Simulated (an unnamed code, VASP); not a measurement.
# Two plane-wave programs on Sn

```
Sn
1.0
     3.00130    0.00000    0.00000
     0.00000    3.00130    0.00000
     0.00000    0.00000    3.00130
Sn
1
Cartesian
  0.0000 0.0000 0.0000
```

Alike in both runs: task single point; functional LDA; k mesh 12 × 12 × 12; occupations fermi-dirac, width 0.1 eV; no spin polarisation.

|  | VASP | unnamed code |
| --- | --- | --- |
| version | VASP 6.6.1 | unnamed code |
| potentials or method | VASP PAW LDA potentials, release 64 (Sn_d), cutoff 520 eV | plane waves (420 eV) with PAW, scalar-relativistic |
| valence electrons in the cell | 14 | 14 |

```csv
,VASP,unnamed code,unnamed code less VASP
pressure (GPa),0.4,0.3,-0.06
```

LDA's correlation is that of Perdew and Zunger in VASP and of Perdew and Wang (1992) in the unnamed code.

Run times:

|  | VASP | unnamed code |
| --- | --- | --- |
| wall time | not given | 1.1 s |
| run on | 1 core | 2 threads |
| processor | Intel Xeon 8259CL | Arm Neoverse V2 |
| launch command | `mpirun -np 1 vasp_std > vasp.out` | `dft run input.yaml --threads 2 --pin off --max-ram 5120MiB --backend cpu --events-out ev --progress --plain --runs-dir out` |

Each run was timed once on a host shared with other jobs, which can slow it. A time includes anything else that the run computed. The unnamed code was a development build.
